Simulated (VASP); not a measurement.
MgSe:

```
Se Mg
1.0
     0.00000    2.72550    2.72550
     2.72550    0.00000    2.72550
     2.72550    2.72550    0.00000
Se Mg
1 1
Direct
  0.50000 0.50000 0.50000
  0.00000 0.00000 0.00000
```

Program: VASP 6.6.1. Alike in all runs: task single point; no spin polarisation; cell as given.

Order these runs on this cell by their band gap on the k mesh, lowest first.
A. level HSE06+D3(BJ); potentials or basis VASP PAW PBE potentials, release 64 (Se, Mg); k mesh 4 × 4 × 4; cutoff (eV) 520; smearing methfessel-paxton 0.05 eV; grid for exact exchange (PRECFOCK) Normal; share of exact exchange 0.25; screening parameter 0.2079 1/Å
B. level r2SCAN; potentials or basis VASP PAW PBE potentials, release 64 (Se, Mg); k mesh 8 × 8 × 8; cutoff (eV) 660; smearing fermi-dirac 0.05 eV
C. level LDA; potentials or basis VASP PAW LDA potentials, release 64 (Se, Mg); k mesh 8 × 8 × 8; cutoff (eV) 600; smearing fermi-dirac 0.05 eV

C (1.65 eV), B (2.46 eV), A (2.64 eV).

Caveats: some runs use coarse meshes.

A k mesh can miss the band edges.

Timing: 3 timed runs behind this (inputs of 2 atoms) needed 9 s to 2 min of wall time each, on one MPI rank of Intel Xeon Platinum 8259CL (Skylake/Cascade Lake) or Intel Xeon Platinum 8488C (Sapphire Rapids). The hosts were shared with other jobs.
